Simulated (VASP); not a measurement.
# NiO (I4/mmm) in VASP: single point with PBE+U

Aim: the single point of NiO with PBE+U.

All numbers are computed with VASP 6.6.1; they aren't measurements. Logs are shortened: lines on timing, memory, paths and dates and some standing lists are left out, and cuts for length are marked.

### 1 The cell of the first run

It takes space group I4/mmm (No. 139, tetragonal). The conventional cell has a = 2.716 Å, b = 2.716 Å, c = 4.267 Å, α = 90.00°, β = 90.00°, γ = 90.00°. Ni (site symmetry 4/mmm) has 6 O at 1.92 to 2.13 Å within 2.5 Å. O (site symmetry 4/mmm) has 6 Ni at 1.92 to 2.13 Å within 2.5 Å.

### 2 Single point, PBE+U, collinear spin, ferromagnetic start (strain -0.1000 x Voigt [1, 1, 0, 0, 0, 0])

File INCAR:

```
SYSTEM = NiO
PREC = Accurate ; ENCUT = 700
EDIFF = 1E-6 ; ISMEAR = 0
SIGMA = 0.05 ; LREAL = .FALSE.
LASPH = .TRUE. ; NELM = 200
ALGO = Normal ; ISIF = 2
LWAVE = .FALSE. ; LCHARG = .FALSE.
ISPIN = 2 ; MAGMOM = 1.91 0.21
LORBIT = 11 ; LMAXMIX = 4
LDAU = .TRUE. ; LDAUTYPE = 2
LDAUL = 2 -1 ; LDAUU = 6.2 0
LDAUJ = 0 0 ; LDAUPRINT = 1
GGA = PE ; NBANDS = 23
GGA_COMPAT = .FALSE.
```

File KPOINTS:

```
Automatic mesh
0
G
  12 12 12
  0 0 0
```

File POSCAR:

```
NiO
1.0
    0.0000000000      1.9203421025      2.1337134472
    1.9203421025      0.0000000000      2.1337134472
    1.9203421025      1.9203421025      0.0000000000
Ni O
1 1
Direct
    0.0000000000      0.0000000000      0.0000000000
    0.5000000000      0.5000000000      0.5000000000
```

Potentials or basis: VASP PAW PBE potentials, release 64 (Ni_sv_GW, O).

The run is started by

```
> cat potpaw_PBE.64/Ni_sv_GW/POTCAR potpaw_PBE.64/O/POTCAR > POTCAR
> mpirun -np 1 vasp_std > vasp.out
```

OUTCAR:

```text
SYSTEM = NiO
   PREC = Accurate
   ENCUT = 700
   EDIFF = 1E-6
   ISMEAR = 0
   LREAL = .FALSE.
   LASPH = .TRUE.
   NELM = 200
   ISIF = 2
   ISPIN = 2
   LORBIT = 11
   GGA = PE

 ion  position               nearest neighbor table
   1  0.000  0.000  0.000-   2 1.92   2 1.92   2 1.92   2 1.92   2 2.13   2 2.13
   2  0.500  0.500  0.500-   1 1.92   1 1.92   1 1.92   1 1.92   1 2.13   1 2.13

  LATTYP: Found a body centered tetragonal cell.
 ALAT       =     2.7157738458
 C/A-ratio  =     1.5713484026

  Lattice vectors:

 A1 = (  -1.9203421025,   0.0000000000,   2.1337134472)
 A2 = (   1.9203421025,   0.0000000000,   2.1337134472)
 A3 = (   0.0000000000,   1.9203421025,  -2.1337134472)

Analysis of symmetry for initial positions (statically):
=====================================================================
 Subroutine PRICEL returns:
 Original cell was already a primitive cell.

 Routine SETGRP: Setting up the symmetry group for a
 body centered tetragonal supercell.

 Subroutine GETGRP returns: Found 16 space group operations
 (whereof 16 operations were pure point group operations)
 out of a pool of 16 trial point group operations.

The static configuration has the point symmetry D_4h.

Analysis of symmetry for dynamics (positions and initial velocities):
=====================================================================
 Subroutine PRICEL returns:
 Original cell was already a primitive cell.

 Routine SETGRP: Setting up the symmetry group for a
 body centered tetragonal supercell.

 Subroutine GETGRP returns: Found 16 space group operations
 (whereof 16 operations were pure point group operations)
 out of a pool of 16 trial point group operations.

The dynamic configuration has the point symmetry D_4h.

Analysis of structural, dynamic, and magnetic symmetry:
=====================================================================
 Subroutine PRICEL returns:
 Original cell was already a primitive cell.

 Routine SETGRP: Setting up the symmetry group for a
 body centered tetragonal supercell.

 Subroutine GETGRP returns: Found 16 space group operations
 (whereof 16 operations were pure point group operations)
 out of a pool of 16 trial point group operations.

The overall configuration has the point symmetry D_4h.

 Subroutine INISYM returns: Found 16 space group operations
 (whereof 16 operations are pure point group operations),
 and found     1 'primitive' translations

----------------------------------------------------------------------------------------

                                     Primitive cell

  volume of cell :      15.7370

  direct lattice vectors                    reciprocal lattice vectors
     0.000000000  1.920342103  2.133713447    -0.260370274  0.260370274  0.234333247
     1.920342103  0.000000000  2.133713447     0.260370274 -0.260370274  0.234333247
     1.920342103  1.920342103  0.000000000     0.260370274  0.260370274 -0.234333247

  length of vectors
     2.870617854  2.870617854  2.715773846     0.436460113  0.436460113  0.436460113

  position of ions in fractional coordinates (direct lattice)
     0.000000000  0.000000000  0.000000000
     0.500000000  0.500000000  0.500000000

  ion indices of the primitive-cell ions
   primitive index   ion index
                 1           1
                 2           2

----------------------------------------------------------------------------------------

 KPOINTS: Automatic mesh

Automatic generation of k-mesh.
 Grid dimensions read from file:
 generate k-points for:   12   12   12

 Generating k-lattice:

  Cartesian coordinates                     Fractional coordinates (reciprocal lattice)
    -0.021697523  0.021697523  0.019527771     0.083333333  0.000000000  0.000000000
     0.021697523 -0.021697523  0.019527771     0.000000000  0.083333333  0.000000000
     0.021697523  0.021697523 -0.019527771     0.000000000  0.000000000  0.083333333

  Length of vectors
     0.036371676  0.036371676  0.036371676

  Shift w.r.t. Gamma in fractional coordinates (k-lattice)
     0.000000000  0.000000000  0.000000000

 Subroutine IBZKPT returns following result:
 ===========================================

 Found    163 irreducible k-points:

 Following reciprocal coordinates:
            Coordinates               Weight
  0.000000  0.000000  0.000000      1.000000
  0.083333  0.000000  0.000000      8.000000
  0.166667  0.000000  0.000000      8.000000
  0.250000  0.000000  0.000000      8.000000
  0.333333  0.000000  0.000000      8.000000
  0.416667  0.000000  0.000000      8.000000
[... 16 lines left out ...]
  0.500000  0.166667  0.000000      8.000000
 -0.416667  0.166667  0.000000      8.000000
 [... further k-points ...]
   k-points           NKPTS =    163   k-points in BZ     NKDIM =    163   number of bands    NBANDS=     23
   number of dos      NEDOS =    301   number of ions     NIONS =      2
   total plane-waves  NPLWV =  18816
   dimension x,y,z NGX =    28 NGY =   28 NGZ =   24
   dimension x,y,z NGXF=    56 NGYF=   56 NGZF=   48
   ions per type =               1   1
   NGX,Y,Z   is equivalent  to a cutoff of  16.22, 16.22, 14.69 a.u.
   NGXF,Y,Z  is equivalent  to a cutoff of  32.43, 32.43, 29.38 a.u.
 SYSTEM =  NiO
   PREC   = accura    normal or accurate (medium, high low for compatibility)
   ISTART =      0    job   : 0-new  1-cont  2-samecut
   ICHARG =      2    charge: 1-file 2-atom 10-const
   ISPIN  =      2    spin polarized calculation?
   LNONCOLLINEAR =      F non collinear calculations
   LSORBIT =      F    spin-orbit coupling
   LASPH  =      T    aspherical Exc in radial PAW
   ENCUT  =  700.0 eV  51.45 Ry    7.17 a.u.   6.19  6.19  5.86*2*pi/ulx,y,z
   NELM   =    200;   NELMIN=  2; NELMDL= -5     # of ELM steps
   EDIFF  = 0.1E-05   stopping-criterion for ELM
   LREAL  =      F    real-space projection
   EDIFFG = 0.1E-04   stopping-criterion for IOM
   NSW    =      0    number of steps for IOM
   IBRION =     -1    ionic relax: 0-MD 1-quasi-New 2-CG
   NFREE  =      0    steps in history (QN), initial steepest desc. (CG)
   ISIF   =      2    stress and relaxation
   ISYM   =      2    0-nonsym 1-usesym 2-fastsym
   POTIM  = 0.5000    time-step for ionic-motion
   TEBEG  =    0.0;   TEEND  =   0.0 temperature during run
   PSTRESS=    0.0 pullay stress
   NELECT =      24.0000    total number of electrons
   NUPDOWN=      -1.0000    fix difference up-down
   EMIN   =  10.00;   EMAX   =-10.00  energy-range for DOS
   EFERMI =   0.00;   METHOD = LEGACY
   ISMEAR =     0;   SIGMA  =   0.05  broadening in eV -4-tet -1-fermi 0-gaus
   EFERMI_NEDOS =   21; number of points for ismear=-14 and -15
   IALGO  =     38    algorithm
   IMIX   =      4    mixing-type and parameters
     AMIX     =   0.40;   BMIX     =  1.00
     AMIX_MAG =   1.60;   BMIX_MAG =  1.00
  volume/ion in A,a.u.               =       7.87        53.10
  Fermi-wavevector in a.u.,A,eV,Ry     =   1.884390  3.560981 48.313282  3.550926
  Thomas-Fermi vector in A             =   2.927112
   LORBIT       =     11    0 simple, 1 ext, 2 COOP (PROOUT), +10 PAW based schemes
 LDA+U is selected, type is set to LDAUTYPE =  2
   angular momentum for each species LDAUL =     2   -1
   U (eV)           for each species LDAUU =   6.2  0.0
   J (eV)           for each species LDAUJ =   0.0  0.0
   GGA     = PE    functional components
   LHFCALC =     F    Hartree Fock is set to
   AEXX    =    0.0000 exact exchange contribution
   IVDW    =     0    specifies the selected vdW correction
   LEPSILON=     F    determine dielectric tensor
   LRPA    =     F    only Hartree local field effects (RPA)
 spin polarized calculation
 Gauss-broadening in eV      SIGMA  =   0.05
  energy-cutoff  :      700.00
  volume of cell :       15.74
 maximum number of plane-waves:       678
 NGX is ok and might be reduce to    28

atom =   1  type =  1  l = 2

 onsite density matrix

spin component  1

  0.9409  0.0000 -0.0000  0.0000 -0.0000
  0.0000  0.9373 -0.0000  0.0000 -0.0000
 -0.0000 -0.0000  0.9680 -0.0000 -0.0000
  0.0000  0.0000 -0.0000  0.9373  0.0000
 -0.0000 -0.0000 -0.0000  0.0000  0.9860

spin component  2

  0.9336  0.0000 -0.0000  0.0000  0.0000
  0.0000  0.9300  0.0000  0.0000  0.0000
 -0.0000  0.0000  0.0991  0.0000 -0.0000
  0.0000  0.0000  0.0000  0.9300 -0.0000
  0.0000  0.0000 -0.0000 -0.0000  0.1404

 occupancies and eigenvectors

  o =  0.0991  v =  0.0000  0.0000  0.0000  0.0000  0.0000  0.0000  0.0000 -1.0000 -0.0000  0.0000      0.0000  0.0000  0.0000  0.0000  0.0000  0.0000  0.0000  0.0000  0.0000  0.0000
  o =  0.1404  v =  0.0000  0.0000  0.0000  0.0000  0.0000  0.0000  0.0000 -0.0000 -0.0000 -1.0000      0.0000  0.0000  0.0000  0.0000  0.0000  0.0000  0.0000  0.0000  0.0000  0.0000
  o =  0.9300  v =  0.0000  0.0000  0.0000  0.0000  0.0000  0.0000  0.6962  0.0000 -0.7178  0.0000      0.0000  0.0000  0.0000  0.0000  0.0000  0.0000  0.0000  0.0000  0.0000  0.0000
  o =  0.9300  v =  0.0000  0.0000  0.0000  0.0000  0.0000  0.0000 -0.7178  0.0000 -0.6962 -0.0000      0.0000  0.0000  0.0000  0.0000  0.0000  0.0000  0.0000  0.0000  0.0000  0.0000
  o =  0.9336  v =  0.0000  0.0000  0.0000  0.0000  0.0000  1.0000  0.0000  0.0000  0.0000  0.0000      0.0000  0.0000  0.0000  0.0000  0.0000  0.0000  0.0000  0.0000  0.0000  0.0000
  o =  0.9373  v =  0.0000  0.9830 -0.0000  0.1837 -0.0000  0.0000  0.0000  0.0000  0.0000  0.0000      0.0000  0.0000  0.0000  0.0000  0.0000  0.0000  0.0000  0.0000  0.0000  0.0000
  o =  0.9373  v =  0.0000  0.1837  0.0000 -0.9830 -0.0000  0.0000  0.0000  0.0000  0.0000  0.0000      0.0000  0.0000  0.0000  0.0000  0.0000  0.0000  0.0000  0.0000  0.0000  0.0000
  o =  0.9409  v =  1.0000  0.0000  0.0000  0.0000  0.0000  0.0000  0.0000  0.0000  0.0000  0.0000      0.0000  0.0000  0.0000  0.0000  0.0000  0.0000  0.0000  0.0000  0.0000  0.0000
  o =  0.9680  v =  0.0000 -0.0000  1.0000  0.0000 -0.0000  0.0000  0.0000  0.0000  0.0000  0.0000      0.0000  0.0000  0.0000  0.0000  0.0000  0.0000  0.0000  0.0000  0.0000  0.0000
  o =  0.9860  v =  0.0000  0.0000  0.0000 -0.0000  1.0000  0.0000  0.0000  0.0000  0.0000  0.0000      0.0000  0.0000  0.0000  0.0000  0.0000  0.0000  0.0000  0.0000  0.0000  0.0000

 number of electron      24.0000002 magnetization       1.9999879

 Free energy of the ion-electron system (eV)
  ---------------------------------------------------
  ext. energy  EPLUGINS =         0.00000000
  ---------------------------------------------------
  free energy    TOTEN  =        -9.52378599 eV

  energy without entropy =       -9.52378599  energy(sigma->0) =       -9.52378599

 E-fermi :   9.7257     XC(G=0): -13.9147

 val. band max:        9.0705974905   @ k =   0.5000   0.0000   0.0000
 cond. band min:      10.0335525252   @ k =   0.0000   0.0000   0.0000
 fundamental gap:      0.9629550347
 Fermi energy:         9.7256932218

 spin component 1

 k-point     1 :       0.0000    0.0000    0.0000
  band No.  band energies     occupation
      1     -95.7289      1.00000
      2     -56.1905      1.00000
      3     -56.0713      1.00000
      4     -56.0713      1.00000
      5     -12.4382      1.00000
      6       2.3580      1.00000
[... 613 lines left out ...]
     22      41.3643      0.00000
     23      42.3879      0.00000

 [... further k-points ...]

 spin component 2

 k-point     1 :       0.0000    0.0000    0.0000
  band No.  band energies     occupation
      1     -93.4760      1.00000
      2     -53.9993      1.00000
      3     -53.8697      1.00000
      4     -53.8697      1.00000
      5     -12.0822      1.00000
      6       4.1735      1.00000
[... 613 lines left out ...]
     22      42.1337      0.00000
     23      43.2261      0.00000

 [... further k-points ...]

------------------------ aborting loop because EDIFF is reached ----------------------------------------

  FORCE on cell =-STRESS in cart. coord.  units (eV):
  Direction    XX          YY          ZZ          XY          YZ          ZX
  --------------------------------------------------------------------------------------
  -------------------------------------------------------------------------------------
  Total        8.1134990      8.1134990      2.4921301      0.0000000      0.0000000     -0.0000000
  in kB      826.0293348    826.0293348    253.7219278      0.0000000      0.0000000     -0.0000000
  external PRESSURE =     635.2601991 kB  Pullay stress =       0.0000000 kB

 VOLUME and BASIS-vectors are now :
 -----------------------------------------------------------------------------
  energy-cutoff  :      700.00
  volume of cell :       15.74
      direct lattice vectors                 reciprocal lattice vectors
     0.000000000  1.920342103  2.133713447    -0.260370274  0.260370274  0.234333247
     1.920342103  0.000000000  2.133713447     0.260370274 -0.260370274  0.234333247
     1.920342103  1.920342103  0.000000000     0.260370274  0.260370274 -0.234333247

 POSITION                                       TOTAL-FORCE (eV/Angst)
 -----------------------------------------------------------------------------------
      0.00000      0.00000      0.00000         0.000000      0.000000      0.000000
      1.92034      1.92034      2.13371        -0.000000     -0.000000     -0.000000
 -----------------------------------------------------------------------------------
    total drift:                                0.000000      0.000000      0.000000

  FREE ENERGIE OF THE ION-ELECTRON SYSTEM (eV)
  ---------------------------------------------------
  free  energy   TOTEN  =        -9.5237859938 eV

  energy  without entropy=       -9.5237859938  energy(sigma->0) =       -9.52378599

 total charge

# of ion       s       p       d       f       tot
--------------------------------------------------
    1        2.186   6.317   7.774   0.017  16.294
    2        1.548   3.607   0.000   0.000   5.155
--------------------------------------------------
tot          3.733   9.924   7.774   0.017  21.449

 magnetization (x)

# of ion       s       p       d       f       tot
--------------------------------------------------
    1        0.013   0.015   1.734   0.002   1.764
    2        0.028   0.173   0.000   0.000   0.200
--------------------------------------------------
tot          0.040   0.188   1.734   0.002   1.964
```

Wall time 1.9 min (1 thread of Intel Xeon 6975P-C (Granite Rapids), shared host); peak memory 0.29 GiB.

What came out:

* Free energy: -9.5238 eV
* Pressure: 63.5 GPa
* Band gap on the k mesh: 0.96 eV (least direct gap 2.26 eV)
* Net moment: 2.00 μB per cell
* Site moments: Ni +1.76; O +0.20 μB
* Valence electrons inside the program's atomic spheres: Ni 16.29; O 5.16

Levels at points of the mesh, in eV from the valence-band top:
Spin up:
| k point | band 10 | band 11 | band 12 | band 13 | band 14 | band 15 | band 16 | band 17 |
| --- | --- | --- | --- | --- | --- | --- | --- | --- |
| (0.00, 0.00, 0.00) | -5.47 | -3.21 | -3.21 | -2.96 | 2.75 | 18.39 | 19.25 | 19.51 |
| (0.50, 0.00, 0.00) | -4.85 | -3.54 | -0.90 | 0.00 | 5.84 | 11.70 | 13.98 | 16.45 |
| (0.50, 0.50, 0.00) | -4.51 | -4.51 | -4.38 | -4.38 | 7.47 | 10.94 | 13.11 | 19.43 |
| (0.50, 0.00, 0.50) | -4.83 | -4.63 | -4.45 | -4.29 | 7.11 | 11.59 | 12.32 | 16.94 |
Spin down:
```
           k point  band 8  band 9  band 10  band 11  band 12  band 13  band 14  band 15
(0.00, 0.00, 0.00)   -4.44   -2.82    -2.82    -2.56     0.96     1.76     3.66    18.34
(0.50, 0.00, 0.00)   -5.30   -3.39    -2.67    -2.31     4.21     5.30     6.05    12.30
(0.50, 0.50, 0.00)   -4.01   -4.01    -3.39    -3.39     2.17     3.10     8.05    11.34
(0.50, 0.00, 0.50)   -4.93   -4.07    -3.53    -3.15     2.30     3.30     7.79    11.93
```

Eigenvalues of the final occupation matrices:
| site | spin | trace | eigenvalues |
| --- | --- | --- | --- |
| site 1 d | 1 | 4.77 | 0.94 0.94 0.94 0.97 0.99 |
| site 1 d | 2 | 3.03 | 0.10 0.14 0.93 0.93 0.93 |

Caveat: the cell differs from its parent crystal (strain -0.1000 x Voigt [1, 1, 0, 0, 0, 0]); the stress differs along the axes, from 25 to 83 GPa; a cell with one magnetic atom can't hold antiferromagnetic order, which such compounds often take. The state reached can hang on the start; a lower one may exist.
